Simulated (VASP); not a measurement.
Set up this calculation in VASP 6.6.1, as the native input.

```
Task                   : relaxation of cell and atoms
Functional             : PBE
Potentials or basis    : VASP PAW PBE potentials, release 64 (Be, H)
Cutoff                 : 600 eV
k mesh                 : 6 × 6 × 6
Occupations            : gaussian, width 0.02 eV
Spin                   : no spin polarisation
Dipole correction      : no
Further INCAR settings : ALGO = Normal; EDIFF = 1e-06; IBRION = 2; EDIFFG = -0.01; NSW = 100; ISIF = 3
```

The structure of BeH2 lies in POSCAR:

```
BeH2
1.0
    4.3768557000      0.0000000000      0.0000000000
   -2.1884279000      3.7904682000      0.0000000000
    0.0000000000      0.0000000000      4.7185229000
Be H
3 6
Direct
    0.0000000000      0.5000000000      0.3333333000
    0.5000000000      0.5000000000      0.6666667000
    0.5000000000      0.0000000000      0.0000000000
    0.8077630000      0.6155260000      0.5000000000
    0.1922370000      0.3844740000      0.5000000000
    0.8077630000      0.1922370000      0.1666667000
    0.1922370000      0.8077630000      0.1666667000
    0.3844740000      0.1922370000      0.8333333000
    0.6155260000      0.8077630000      0.8333333000
```

The cell was generated, and may not be a known phase.

These files were run (other wordings do the same):

INCAR

```
SYSTEM = BeH2
PREC = Accurate ; ENCUT = 600
EDIFF = 1E-6 ; ISMEAR = 0
SIGMA = 0.02 ; LREAL = .FALSE.
LASPH = .TRUE. ; NELM = 60
ALGO = Normal ; ISIF = 3
LWAVE = .FALSE. ; LCHARG = .FALSE.
GGA = PE ; IBRION = 2
NSW = 100 ; EDIFFG = -0.01
```

KPOINTS

```
regular mesh
0
G
  6 6 6
  0 0 0
```

Potentials or basis: VASP PAW PBE potentials, release 64 (Be, H).

The run is started by

```bash
$ cat potpaw_PBE.64/Be/POTCAR potpaw_PBE.64/H/POTCAR > POTCAR
$ mpirun -np 1 vasp_std > vasp.out
```

Results of the run:

- Pressure after relaxing: 0.1 GPa
- Largest force after relaxing: 0.004 eV/Å
- Band gap on the k mesh: 6.00 eV (least direct gap 6.59 eV)

Caveat: the relaxation stopped at its first step, so nothing moved.

Wall time 27 s on 1 thread of Oxide Virtual Turin-like Processor, on a shared host, peak memory 0.18 GiB.
